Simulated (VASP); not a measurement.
# SiS2 in VASP: notebook, part 2 of 2

VASP 6.6.1.

## (4) Single point, HSE06

POSCAR reads:

```
SiS2
1.0
    3.4601410000      0.0000000000      0.0000000000
   -1.7300710000      2.9965700000      0.0000000000
    0.0000000000      0.0000000000     18.0000000000
Si S
1 2
Direct
    0.0000000000      0.0000000000      0.5000000000
    0.3333330000      0.6666670000      0.5705690000
    0.6666670000      0.3333330000      0.4294310000
```

INCAR.step1 reads:

```
SYSTEM = SiS2
PREC = Accurate
ENCUT = 400
EDIFF = 1E-5
ISMEAR = -1
SIGMA = 0.05
LREAL = .False.
LASPH = .True.
NELM = 120
ALGO = Normal
ISIF = 2
LWAVE = .True.
LCHARG = .False.
GGA = PE
NBANDS = 15
GGA_COMPAT = .False.
NELMDL = -8
```

INCAR.step2 reads:

```
SYSTEM = SiS2
PREC = Accurate
ENCUT = 400
EDIFF = 1E-6
ISMEAR = -1
SIGMA = 0.05
LREAL = .False.
LASPH = .True.
NELM = 120
ALGO = Normal
ISIF = 2
LWAVE = .False.
LCHARG = .False.
GGA = PE
LHFCALC = .True.
HFSCREEN = 0.2079
PRECFOCK = Normal
ISTART = 1
NBANDS = 15
GGA_COMPAT = .False.
```

KPOINTS reads:

```
regular mesh
0
Gamma
  6 6 1
  0 0 0
```

Potentials or basis: VASP PAW PBE potentials, release 64 (Si, S).

Launch:

```console
$ cat potpaw_PBE.64/Si/POTCAR potpaw_PBE.64/S/POTCAR > POTCAR
$ cp INCAR.step1 INCAR
$ mpirun -np 1 vasp_std > vasp.out
$ cp INCAR.step2 INCAR
$ mpirun -np 1 vasp_std > vasp.out
```

OUTCAR:

```text
SYSTEM = SiS2
   PREC = Accurate
   ENCUT = 400
   EDIFF = 1E-6
   ISMEAR = -1
   LREAL = .False.
   LASPH = .True.
   NELM = 120
   ISIF = 2
   GGA = PE
   LHFCALC = .True.
   HFSCREEN = 0.2079
   PRECFOCK = Normal
   ISTART = 1

 ion  position               nearest neighbor table
   1  0.000  0.000  0.500-   2 2.37   3 2.37   3 2.37   2 2.37   3 2.37   2 2.37
   2  0.333  0.667  0.571-   1 2.37   1 2.37   1 2.37
   3  0.667  0.333  0.429-   1 2.37   1 2.37   1 2.37

  LATTYP: Found a hexagonal cell.
 ALAT       =     3.4601410000
 C/A-ratio  =     5.2021001456

  Lattice vectors:

 A1 = (   3.4601410000,   0.0000000000,   0.0000000000)
 A2 = (  -1.7300710000,   2.9965700000,   0.0000000000)
 A3 = (   0.0000000000,   0.0000000000,  18.0000000000)

Analysis of symmetry for initial positions (statically):
=====================================================================
 Subroutine PRICEL returns:
 Original cell was already a primitive cell.

 Routine SETGRP: Setting up the symmetry group for a
 hexagonal supercell.

 Subroutine GETGRP returns: Found 12 space group operations
 (whereof 12 operations were pure point group operations)
 out of a pool of 24 trial point group operations.

The static configuration has the point symmetry D_3d.

Analysis of symmetry for dynamics (positions and initial velocities):
=====================================================================
 Subroutine PRICEL returns:
 Original cell was already a primitive cell.

 Routine SETGRP: Setting up the symmetry group for a
 hexagonal supercell.

 Subroutine GETGRP returns: Found 12 space group operations
 (whereof 12 operations were pure point group operations)
 out of a pool of 24 trial point group operations.

The dynamic configuration has the point symmetry D_3d.

 Subroutine INISYM returns: Found 12 space group operations
 (whereof 12 operations are pure point group operations),
 and found     1 'primitive' translations
[... 114 lines left out ...]
   ENCUTFOCK=  -1.0 apply spherical cutoff to Coloumb kernel
   IVDW    =     0    specifies the selected vdW correction
   LEPSILON=     F    determine dielectric tensor
   LRPA    =     F    only Hartree local field effects (RPA)
 non-spin polarized calculation
  energy-cutoff  :      400.00
  volume of cell :      186.63
 maximum number of plane-waves:      3410
 NGX is ok and might be reduce to    24
  NGX = 18; NGY = 18; NGZ = 90

 number of electron      16.0000001 magnetization

 Free energy of the ion-electron system (eV)
  ---------------------------------------------------
  ext. energy  EPLUGINS =         0.00000000
  ---------------------------------------------------
  free energy    TOTEN  =       -18.27163964 eV

  energy without entropy =      -18.27163964  energy(sigma->0) =      -18.27163964

 E-fermi :  -2.9542     XC(G=0):  -2.8967

 val. band max:       -4.1255505360   @ k =   0.1667   0.0000   0.0000
 cond. band min:      -1.6827944563   @ k =   0.5000  -0.0000   0.0000
 fundamental gap:      2.4427560797
 Fermi energy:        -2.9542244213

 k-point     1 :       0.0000    0.0000    0.0000
  band No.  band energies     occupation
      1     -19.9348      2.00000
      2     -17.1272      2.00000
      3      -9.1625      2.00000
      4      -4.7328      2.00000
      5      -4.7328      2.00000
      6      -4.6754      2.00000
      7      -4.6754      2.00000
      8      -4.5000      2.00000
      9      -0.1550      0.00000
     10       0.8525      0.00000
     11       2.0504      0.00000
     12       2.0504      0.00000
     13       3.0700      0.00000
     14       3.3453      0.00000
[... 95 lines left out ...]
      2     -16.7147      2.00000
      3     -12.5191      2.00000
      4      -8.7022      2.00000
      5      -8.7022      2.00000
      6      -8.0385      2.00000
      7      -4.6186      2.00000
      8      -4.6186      2.00000
      9       0.4400      0.00000
     10       4.0299      0.00000
     11       4.0299      0.00000
     12       5.1296      0.00000
     13       5.5342      0.00000
     14       6.4055      0.00000
     15       6.4055      0.00000

------------------------ aborting loop because EDIFF is reached ----------------------------------------

  FORCE on cell =-STRESS in cart. coord.  units (eV):
  Direction    XX          YY          ZZ          XY          YZ          ZX
  --------------------------------------------------------------------------------------
  -------------------------------------------------------------------------------------
  Total       -4.5963561     -4.5963561     -0.6314469      0.0000008      0.0000000      0.0000000
  in kB      -39.4578598    -39.4578596     -5.4207164      0.0000066      0.0000000      0.0000000
  external PRESSURE =     -28.1121453 kB  Pullay stress =       0.0000000 kB

 VOLUME and BASIS-vectors are now :
 -----------------------------------------------------------------------------
  energy-cutoff  :      400.00
  volume of cell :      186.63
      direct lattice vectors                 reciprocal lattice vectors
     3.460141000  0.000000000  0.000000000     0.289005564  0.166857489  0.000000000
    -1.730071000  2.996570000  0.000000000     0.000000000  0.333714881  0.000000000
     0.000000000  0.000000000 18.000000000     0.000000000  0.000000000  0.055555556

 POSITION                                       TOTAL-FORCE (eV/Angst)
 -----------------------------------------------------------------------------------
      0.00000      0.00000      9.00000         0.000000      0.000000      0.000000
     -0.00000      1.99771     10.27024        -0.000000      0.000000     -0.233563
      1.73007      0.99886      7.72976         0.000000     -0.000000      0.233563
 -----------------------------------------------------------------------------------
    total drift:                               -0.000000     -0.000000     -0.000000

  FREE ENERGIE OF THE ION-ELECTRON SYSTEM (eV)
  ---------------------------------------------------
  free  energy   TOTEN  =       -18.2716396374 eV

  energy  without entropy=      -18.2716396374  energy(sigma->0) =      -18.27163964
```

OUTCAR.step1:

```text
SYSTEM = SiS2
   PREC = Accurate
   ENCUT = 400
   EDIFF = 1E-5
   ISMEAR = -1
   LREAL = .False.
   LASPH = .True.
[... 332 lines left out ...]
      0.00000      0.00000      9.00000        -0.000000      0.000000      0.000000
     -0.00000      1.99771     10.27024        -0.000000      0.000000      0.163128
      1.73007      0.99886      7.72976         0.000000     -0.000000     -0.163128
 -----------------------------------------------------------------------------------
    total drift:                               -0.000000     -0.000000      0.000000

  FREE ENERGIE OF THE ION-ELECTRON SYSTEM (eV)
  ---------------------------------------------------
  free  energy   TOTEN  =       -15.1412657814 eV

  energy  without entropy=      -15.1412656741  energy(sigma->0) =      -15.14126573
```

OSZICAR.step1:

```text
N       E                     dE             d eps       ncg     rms          rms(c)
DAV:   1     0.940578381599E+02    0.94058E+02   -0.46754E+03   210   0.638E+02
DAV:   2    -0.547518713250E+01   -0.99533E+02   -0.91862E+02   328   0.137E+02
DAV:   3    -0.151955895883E+02   -0.97204E+01   -0.95389E+01   273   0.496E+01
DAV:   4    -0.154240989483E+02   -0.22851E+00   -0.22752E+00   274   0.924E+00
DAV:   5    -0.154309759548E+02   -0.68770E-02   -0.68751E-02   302   0.168E+00
DAV:   6    -0.154313445873E+02   -0.36863E-03   -0.36863E-03   313   0.382E-01
DAV:   7    -0.154313482763E+02   -0.36890E-05   -0.36889E-05   301   0.300E-02
DAV:   8    -0.154313483941E+02   -0.11779E-06   -0.11794E-06   224   0.605E-03    0.100E+01
DAV:   9    -0.151720537761E+02    0.25929E+00   -0.36240E-01   273   0.316E+00    0.633E+00
DAV:  10    -0.151487752435E+02    0.23279E-01   -0.25433E-01   294   0.268E+00    0.897E-01
DAV:  11    -0.151408930482E+02    0.78822E-02   -0.33438E-02   252   0.110E+00    0.647E-01
DAV:  12    -0.151411207396E+02   -0.22769E-03   -0.26379E-03   302   0.314E-01    0.205E-01
DAV:  13    -0.151411112098E+02    0.95298E-05   -0.21733E-04   245   0.105E-01    0.192E-01
DAV:  14    -0.151411695951E+02   -0.58385E-04   -0.12256E-04   273   0.720E-02    0.293E-02
DAV:  15    -0.151411851449E+02   -0.15550E-04   -0.38429E-06   203   0.132E-02    0.116E-02
DAV:  16    -0.151412621392E+02   -0.76994E-04   -0.18496E-05   266   0.190E-02    0.117E-02
DAV:  17    -0.151412657814E+02   -0.36422E-05   -0.87044E-07   217   0.642E-03
   1 F= -.15141266E+02 E0= -.15141266E+02  d E =-.107287E-06
```

It took 4.3 min on 1 thread of Intel Xeon (Emerald Rapids), shared host; peak memory 0.35 GiB.

Results:

- Free energy: -18.2716 eV
- Largest force: 0.234 eV/Å
- Band gap on the k mesh: 2.44 eV (least direct gap 2.81 eV)

Forces in eV/Å, atoms in the order of the input:
```
Si   0.000  0.000  0.000
S    0.000  0.000 -0.234
S    0.000  0.000  0.234
```

Caveat: there is no dipole correction, which matters where the two faces differ; the PAW data sets were made with another functional, which shifts forces and pressure a little.

## (5) Relaxation of the atoms, PBEsol

INCAR reads:

```
PREC = Accurate
ENCUT = 450
EDIFF = 1E-7
ISMEAR = -1
SIGMA = 0.05
LREAL = F
LASPH = T
NELM = 120
ALGO = Normal
ISIF = 2
LWAVE = F
LCHARG = F
GGA = PS
IBRION = 2
NSW = 100
EDIFFG = -0.03
GGA_COMPAT = F
NELMIN = 4
NELMDL = -8
```

KPOINTS reads:

```
Automatic mesh
0
Gamma
  9 9 1
```

POSCAR reads:

```
SiS2
1.0
    3.4601420000      0.0000000000      0.0000000000
   -1.7300710000      2.9965700000      0.0000000000
    0.0000000000      0.0000000000     18.0000000000
Si S
1 2
Direct
    0.0000000000      0.0000000000      0.5000000000
    0.3333330000      0.6666670000      0.5734100000
    0.6666670000      0.3333330000      0.4265900000
```

Launch:

```console
$ cat potpaw_PBE.64/Si/POTCAR potpaw_PBE.64/S/POTCAR > POTCAR
$ mpirun -np 1 vasp_std > vasp.out
```

It took 63 s on 1 thread of Intel Xeon (Emerald Rapids), shared host; peak memory 0.25 GiB.

The run converged. Its results:

* Free energy: -16.1688 eV
* Energy gained by relaxing: 10.3 meV/atom
* Ionic steps: 3
* Band gap on the k mesh: 1.51 eV (least direct gap 1.93 eV)

Forces on the atoms (eV/Å):
```
Si   0.000  0.000  0.000
S    0.000  0.000  0.002
S    0.000  0.000 -0.002
```

Step by step:
```tsv
step	energy change (eV)	largest force (eV/Å)	pressure (GPa)
1	0.0000	0.6119	-3.16
2	-0.0256	0.2553	-2.72
3	-0.0310	0.0021	-2.39
```

Final structure:
```xyz
3
Lattice="3.4601 0.0000 0.0000 -1.7301 2.9966 0.0000 0.0000 0.0000 18.0000" Properties=species:S:1:pos:R:3 pbc="T T T"
Si    0.0000    0.0000    9.0000
S     0.0000    1.9977   10.2707
S     1.7301    0.9989    7.7293
```

Levels at points of the mesh, in eV from the valence-band top:
| k point | band 4 | band 5 | band 6 | band 7 | band 8 | band 9 | band 10 | band 11 | band 12 |
| --- | --- | --- | --- | --- | --- | --- | --- | --- | --- |
| (0.00, 0.00, 0.00) | -0.63 | -0.63 | -0.62 | -0.62 | -0.33 | 2.86 | 3.80 | 4.92 | 4.92 |

Caveat: there is no dipole correction, which matters where the two faces differ; the PAW data sets were made with another functional, which shifts forces and pressure a little.

## (6) Overview

```tsv
task	level	cell	k mesh	cutoff (eV)	grid for exact exchange (PRECFOCK)	share of exact exchange	screening parameter	gap on the mesh (eV)	largest force (eV/Å)
single point	r2SCAN	as given, atomic positions A	6 × 6 × 1	440	-	-	-	1.87	0.01
single point	PBEsol	as given, atomic positions A	9 × 9 × 1	400	-	-	-	1.51	0.01
single point	HSE06	as given, atomic positions A	6 × 6 × 1	400	Normal	0.25	0.2079 1/Å	2.44	0.23
relaxation of the atoms	PBEsol	atoms relaxed, atomic positions B	9 × 9 × 1	450	-	-	-	1.51	-
```

Alike in all rows: potentials or basis VASP PAW PBE potentials, release 64 (Si, S); no spin polarisation; smearing fermi-dirac 0.05 eV.

On the cell as given the gap runs from 1.51 eV (PBEsol) to 2.44 eV (HSE06); the meshes differ, which moves gaps too.

Caveats: there is no dipole correction, which matters where the two faces differ; the PAW data sets were made with another functional, which shifts forces and pressure a little.

Total energies depend on the potentials used, so only differences within one code and one set of settings carry meaning.
